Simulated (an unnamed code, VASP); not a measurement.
Given: the input of a run of VASP 6.6.1 on NaCl.

POSCAR

```
NaCl
1.0
    3.4786846609      0.0000000000      0.0000000000
    0.0000000000      3.4786846609      0.0000000000
    0.0000000000      0.0000000000      3.4786846609
Cl Na
1 1
Direct
    0.5000000000      0.5000000000      0.5000000000
    0.0000000000      0.0000000000      0.0000000000
```

Contents of INCAR.step1:

```
  PREC = Accurate
  ENCUT = 520
  EDIFF = 1E-5
  ISMEAR = -1
  SIGMA = 0.05
  LREAL = F
  LASPH = T
  NELM = 60
  ALGO = Normal
  ISIF = 2
  LWAVE = T
  LCHARG = F
  NBANDS = 14
  GGA = PE
```

The input INCAR.step2:

```
  PREC = Accurate
  ENCUT = 520
  EDIFF = 1E-6
  ISMEAR = -1
  SIGMA = 0.05
  LREAL = F
  LASPH = T
  NELM = 60
  ALGO = Normal
  ISIF = 2
  LWAVE = F
  LCHARG = F
  GGA = PE
  LHFCALC = T
  AEXX = 0.25
  PRECFOCK = Normal
  NBANDS = 14
  ISTART = 1
```

The input KPOINTS:

```
regular mesh
0
Gamma
  4 4 4
```

Potentials or basis: VASP PAW PBE potentials, release 64 (Cl, Na_pv).

Launch:

```sh
$ cat potpaw_PBE.64/Cl/POTCAR potpaw_PBE.64/Na_pv/POTCAR > POTCAR
$ cp INCAR.step1 INCAR
$ mpirun -np 1 vasp_std > vasp.out
$ cp INCAR.step2 INCAR
$ mpirun -np 1 vasp_std > vasp.out
```

Set up the same calculation for the unnamed code. Potentials there: unnamed-code PAW.

As run (the cutoff follows the program's own potentials):

input

```
crystal:
  lattice:
    - [3.4786846609, 0.0, 0.0]
    - [0.0, 3.4786846609, 0.0]
    - [0.0, 0.0, 3.4786846609]
  atoms:
    - { symbol: Cl, position: [0.5, 0.5, 0.5] }
    - { symbol: Na, position: [0.0, 0.0, 0.0] }
hamiltonian:
  xc: pbe0
  pseudopotentials: { kind: paw }
kpoints:
  mp_grid: { grid: [4, 4, 4] }
scf:
  occupations: { method: fermi_dirac, width: 0.05 }
output:
  forces: true
  stress: true
  eigenvalues: true
```

Both were run:

|  | VASP | unnamed code | unnamed code less VASP |
| --- | --- | --- | --- |
| gap on the k mesh at the Fermi level (eV) | 6.11 | 6.09 | -0.015 |
| least direct gap on the mesh (eV) | 6.66 | 6.64 | -0.015 |
| pressure (GPa) | 0.0 | 0.1 | +0.08 |

The functional is the same, so the differences come from potentials, cutoffs and numerics. VASP's potentials hold 14 valence electrons a cell and the unnamed code's 16, so a difference there can come from the potentials and not from the codes.

The k mesh is coarse, so the values compare programs but aren't converged.

How long it took:

|  | VASP | unnamed code |
| --- | --- | --- |
| wall time | not given | 4.3 s |
| run on | 1 core | 2 threads |
| processor | Intel Xeon 8259CL | AMD EPYC 7R13 (Zen 3) |
| GPUs | none | 1 NVIDIA H100 GPU |
| launch command | `mpirun -np 1 vasp_std > vasp.out` | not recorded |

Each time is that of a single run on a host shared with other jobs, which can slow it. A run may also have computed things that aren't shown. The unnamed code was a development build. These times show the scale of the cost.
